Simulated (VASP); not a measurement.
# Te4MoW (an interface model) in VASP: single point with PBEsol+D3(BJ)

Aim: the single point of Te4MoW (an interface model) with PBEsol+D3(BJ).

Program: VASP 6.6.1. These are calculated values, not measurements. Logs are shortened: lines on timing, memory, paths and dates and some standing lists are left out, and cuts for length are marked.

**1. The cell of the first run**

The cell holds layers of an interface, 6 atoms: a = 3.447 Å, b = 3.447 Å, c = 25.460 Å, α = 90.00°, β = 90.00°, γ = 120.00°.

**2. Single point, PBEsol+D3(BJ)**

File INCAR:

```
SYSTEM = Te4MoW
PREC     = Accurate       ! precision mode
ENCUT    = 400            ! plane-wave cutoff, eV
EDIFF    = 1E-6           ! SCF threshold, eV
ISMEAR   = 0              ! smearing method
SIGMA    = 0.04           ! smearing width, eV
LREAL    = .False.        ! projectors in reciprocal space
LASPH    = .True.         ! aspherical terms in the spheres
NELM     = 120            ! most SCF steps
ALGO     = Normal         ! electronic algorithm
ISIF     = 2              ! what is computed and relaxed
LWAVE    = .False.        ! write WAVECAR
LCHARG   = .False.        ! write CHGCAR
LDIPOL   = .True.       
IDIPOL   = 3            
DIPOL    = 0.5 0.5 0.500
GGA      = PS             ! functional
IVDW     = 12             ! dispersion correction
NBANDS   = 35             ! bands
GGA_COMPAT= .False.      
NELMDL   = -8
```

File KPOINTS:

```
regular mesh
0
Gamma
  12 12 1
  0 0 0
```

File POSCAR:

```
Te4MoW
1.0
    3.4469948098      0.0000000000      0.0000000000
   -1.7234974049      2.9851850720      0.0000000000
    0.0000000000      0.0000000000     25.4600000000
Te Mo W
4 1 1
Direct
    0.6666666667      0.3333333333      0.2975141563
    0.6666666667      0.3333333333      0.4398887272
    0.3333333333      0.6666666667      0.5592431720
    0.3333333333      0.6666666667      0.7025445153
    0.3333333333      0.6666666667      0.3686541795
    0.6666666667      0.3333333333      0.6309769307
```

Potentials or basis: VASP PAW PBE potentials, release 64 (Te, Mo_sv, W_sv).

Started as:

```sh
$ cat potpaw_PBE.64/Te/POTCAR potpaw_PBE.64/Mo_sv/POTCAR potpaw_PBE.64/W_sv/POTCAR > POTCAR
$ mpirun -np 1 vasp_std > vasp.out
```

OUTCAR:

```text
SYSTEM = Te4MoW
   PREC = Accurate
   ENCUT = 400
   EDIFF = 1E-6
   ISMEAR = 0
   LREAL = .False.
   LASPH = .True.
   NELM = 120
   ISIF = 2
   GGA = PS
   IVDW = 12
   NELMDL = -8
 IVDW          = 12

 ion  position               nearest neighbor table
   1  0.667  0.333  0.298-   5 2.69   5 2.69   5 2.69   2 3.62
   2  0.667  0.333  0.440-   5 2.69   5 2.69   5 2.69   1 3.62   3 3.63   3 3.63   3 3.63
   3  0.333  0.667  0.559-   6 2.70   6 2.70   6 2.70   2 3.63   2 3.63   2 3.63   4 3.65
   4  0.333  0.667  0.703-   6 2.70   6 2.70   6 2.70   3 3.65
   5  0.333  0.667  0.369-   1 2.69   1 2.69   1 2.69   2 2.69   2 2.69   2 2.69
   6  0.667  0.333  0.631-   4 2.70   4 2.70   4 2.70   3 2.70   3 2.70   3 2.70

  LATTYP: Found a hexagonal cell.
 ALAT       =     3.4469948098
 C/A-ratio  =     7.3861439906

  Lattice vectors:

 A1 = (   3.4469948098,   0.0000000000,   0.0000000000)
 A2 = (  -1.7234974049,   2.9851850720,   0.0000000000)
 A3 = (   0.0000000000,   0.0000000000,  25.4600000000)

Analysis of symmetry for initial positions (statically):
=====================================================================
 Subroutine PRICEL returns:
 Original cell was already a primitive cell.

 Routine SETGRP: Setting up the symmetry group for a
 hexagonal supercell.

 Subroutine GETGRP returns: Found  6 space group operations
 (whereof  6 operations were pure point group operations)
 out of a pool of 24 trial point group operations.

The static configuration has the point symmetry C_3v.

Analysis of symmetry for dynamics (positions and initial velocities):
=====================================================================
 Subroutine PRICEL returns:
 Original cell was already a primitive cell.

 Routine SETGRP: Setting up the symmetry group for a
 hexagonal supercell.

 Subroutine GETGRP returns: Found  6 space group operations
 (whereof  6 operations were pure point group operations)
 out of a pool of 24 trial point group operations.

The dynamic configuration has the point symmetry C_3v.

 Subroutine INISYM returns: Found  6 space group operations
 (whereof  6 operations are pure point group operations),
 and found     1 'primitive' translations

----------------------------------------------------------------------------------------

                                     Primitive cell

  volume of cell :     261.9813

  direct lattice vectors                    reciprocal lattice vectors
     3.446994810  0.000000000  0.000000000     0.290107777  0.167493803  0.000000000
    -1.723497405  2.985185072  0.000000000     0.000000000  0.334987606  0.000000000
     0.000000000  0.000000000 25.460000000     0.000000000  0.000000000  0.039277298

  length of vectors
[... 99 lines left out ...]
   ISMEAR =     0;   SIGMA  =   0.04  broadening in eV -4-tet -1-fermi 0-gaus
   EFERMI_NEDOS =   21; number of points for ismear=-14 and -15
   IALGO  =     38    algorithm
   IMIX   =      4    mixing-type and parameters
     AMIX     =   0.40;   BMIX     =  1.00
     AMIX_MAG =   1.60;   BMIX_MAG =  1.00
  volume/ion in A,a.u.               =      43.66       294.66
  Fermi-wavevector in a.u.,A,eV,Ry     =   0.954961  1.804616 12.407852  0.911951
  Thomas-Fermi vector in A             =   2.083756
   LORBIT       =      0    0 simple, 1 ext, 2 COOP (PROOUT), +10 PAW based schemes
   GGA     = PS    functional components
   LHFCALC =     F    Hartree Fock is set to
   AEXX    =    0.0000 exact exchange contribution
   IVDW    =    12    specifies the selected vdW correction
   LEPSILON=     F    determine dielectric tensor
   LRPA    =     F    only Hartree local field effects (RPA)
 non-spin polarized calculation
 Gauss-broadening in eV      SIGMA  =   0.04
  energy-cutoff  :      400.00
  volume of cell :      261.98
 maximum number of plane-waves:      4803
 NGX is ok and might be reduce to    24
   NGX = 11   NGY = 11   NGZ = 83

 dipolmoment           0.000000      0.000000      0.004721 electrons x Angstroem

 number of electron      52.0000004 magnetization

 dipolmoment           0.000000      0.000000     -0.003571 electrons x Angstroem

 Free energy of the ion-electron system (eV)
  ---------------------------------------------------
  ext. energy  EPLUGINS =         0.00000000
  ---------------------------------------------------
  free energy    TOTEN  =       -40.66576875 eV

  energy without entropy =      -40.66576875  energy(sigma->0) =      -40.66576875

 E-fermi :   3.0093     XC(G=0):  -6.3058

 val. band max:        2.6708364970   @ k =   0.0000   0.0000   0.0000
 cond. band min:       3.4554000361   @ k =   0.2500   0.1667   0.0000
 fundamental gap:      0.7845635391
 Fermi energy:         3.0093047018

 k-point     1 :       0.0000    0.0000    0.0000
  band No.  band energies     occupation
      1     -71.2996      2.00000
      2     -58.1339      2.00000
      3     -35.5754      2.00000
      4     -35.4615      2.00000
      5     -35.4615      2.00000
      6     -32.3780      2.00000
[... 711 lines left out ...]
     34       7.0507      0.00000
     35       7.1967      0.00000

------------------------ aborting loop because EDIFF is reached ----------------------------------------

 vacuum level on the upper side and lower side of the slab       (xc-potential included)        -0.193        -0.125

 Edisp (eV)   -2.77005

 E8    (eV) :    -1.9450

  FORCE on cell =-STRESS in cart. coord.  units (eV):
  Direction    XX          YY          ZZ          XY          YZ          ZX
  --------------------------------------------------------------------------------------
  -------------------------------------------------------------------------------------
  Total      -0.23789    -0.23789     0.09327     0.00000     0.00000     0.00000
  in kB      -1.45486    -1.45486     0.57039     0.00000     0.00000     0.00000
  external pressure =       -0.78 kB  Pullay stress =        0.00 kB

 VOLUME and BASIS-vectors are now :
 -----------------------------------------------------------------------------
  energy-cutoff  :      400.00
  volume of cell :      261.98
      direct lattice vectors                 reciprocal lattice vectors
     3.446994810  0.000000000  0.000000000     0.290107777  0.167493803  0.000000000
    -1.723497405  2.985185072  0.000000000     0.000000000  0.334987606  0.000000000
     0.000000000  0.000000000 25.460000000     0.000000000  0.000000000  0.039277298

 POSITION                                       TOTAL-FORCE (eV/Angst)
 -----------------------------------------------------------------------------------
      1.72350      0.99506      7.57471         0.000000     -0.000000     -0.031538
      1.72350      0.99506     11.19957        -0.000000     -0.000000      0.035181
     -0.00000      1.99012     14.23833         0.000000     -0.000000     -0.042399
     -0.00000      1.99012     17.88678         0.000000     -0.000000      0.038316
     -0.00000      1.99012      9.38594        -0.000000      0.000000      0.000135
      1.72350      0.99506     16.06467         0.000000     -0.000000      0.000305
 -----------------------------------------------------------------------------------
    total drift:                                0.000000      0.000000      0.000755

  FREE ENERGIE OF THE ION-ELECTRON SYSTEM (eV)
  ---------------------------------------------------
  free  energy   TOTEN  =       -43.4358229916 eV

  energy  without entropy=      -43.4358229916  energy(sigma->0) =      -43.43582299

 vacuum level on the upper side and lower side of the slab         7.065         7.137
```

OSZICAR:

```text
N       E                     dE             d eps       ncg     rms          rms(c)
DAV:   1     0.360869060958E+03    0.36087E+03   -0.23596E+04  1586   0.103E+03
DAV:   2    -0.177617470510E+02   -0.37863E+03   -0.36693E+03  1645   0.273E+02
DAV:   3    -0.412675445636E+02   -0.23506E+02   -0.23162E+02  1684   0.639E+01
[... 21 lines left out ...]
DAV:  25    -0.406657490610E+02   -0.25160E-04   -0.44896E-07  1040   0.184E-03    0.206E-03
DAV:  26    -0.406657594335E+02   -0.10373E-04   -0.45099E-07  1100   0.134E-03    0.250E-03
DAV:  27    -0.406657637085E+02   -0.42750E-05   -0.93106E-08   941   0.643E-04    0.176E-03
DAV:  28    -0.406657682666E+02   -0.45582E-05   -0.24223E-07   996   0.836E-04    0.322E-04
DAV:  29    -0.406657687463E+02   -0.47972E-06   -0.19160E-08   820   0.364E-04
   1 F= -.43435823E+02 E0= -.43435823E+02  d E =-.125731E-34
```

stdout:

```text
POSCAR found type information on POSCAR TeMoW
 POSCAR found :  3 types and       6 ions
 scaLAPACK will be used
 -----------------------------------------------------------------------------
|                                                                             |
|                                                                             |
|     You enforced a specific xc type in the INCAR file but a different       |
|     I HOPE YOU KNOW WHAT YOU ARE DOING!                                     |
|                                                                             |
 -----------------------------------------------------------------------------

 LDA part: xc-table for (Slater+PW92), standard interpolation
 POSCAR, INCAR and KPOINTS ok, starting setup
 FFT: planning ... GRIDC
 FFT: planning ... GRID_SOFT
 FFT: planning ... GRID
 WAVECAR not read
 entering main loop
```

Run time: 4.5 min. Hardware: 1 thread of Intel Xeon 8481C, shared host; peak memory 0.37 GiB.

What came out:

```
Free energy                : -43.4358 eV
Largest force              : 0.042 eV/Å
Band gap on the k mesh     : 0.78 eV (least direct gap 1.16 eV)
Dispersion energy per atom : -0.462 eV
```

Forces on the atoms (eV/Å):
```
Te   0.000  0.000 -0.032
Te   0.000  0.000  0.035
Te   0.000  0.000 -0.042
Te   0.000  0.000  0.038
Mo   0.000  0.000  0.000
W    0.000  0.000  0.000
```

Caveat: the PAW data sets were made with another functional, which shifts forces and pressure a little; spin-orbit coupling is left out, which moves the levels of the heavy elements.
